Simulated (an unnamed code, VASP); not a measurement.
# One calculation of Ca2Al2O, two programs

```
Ca Al O
1.0
     4.41729    0.00000    0.00000
     0.00000    4.41729    0.00000
     0.00000    0.00000    6.62834
Ca Al O
2 2 1
Direct
  0.50000 0.00000 0.00000
  0.00000 0.50000 0.00000
  0.50000 0.00000 0.50000
  0.00000 0.50000 0.50000
  0.50000 0.50000 0.00000
```

Alike in both runs: functional PBE; k mesh 8 × 8 × 6; occupations gaussian, width 0.1 eV; no spin polarisation.

The unnamed code relaxed the structure, and its values are those at the end. VASP's run is a single point on that final structure, the one shown.

```csv
,VASP,unnamed code
version,VASP 6.6.1,unnamed code
potentials or method,"VASP PAW PBE potentials, release 64 (Ca_sv, Al, O)","scalar-relativistic, plane waves, PAW"
plane-wave cutoff (eV),520,420
valence electrons in the cell,32,32
```

```tsv
	VASP	unnamed code	unnamed code less VASP
gap on the k mesh at the Fermi level (eV)	none	none	-
pressure (GPa)	0.2	0.0	-0.19
```

A gap of «none» marks a metal or a gap that the smearing closes.

Time and hardware:

- unnamed code: 90 s of wall time on 1 thread of an Intel Xeon at 2.5 GHz (Skylake/Cascade Lake), started by `dft run input.yaml --threads 1 --pin off --max-ram 2560MiB --backend cpu --events-out ev --progress --plain --runs-dir out`.

Each run was timed once on a shared host, so it is rough. The unnamed code's time covers its whole relaxation, of 4 steps. The unnamed code was a development build.
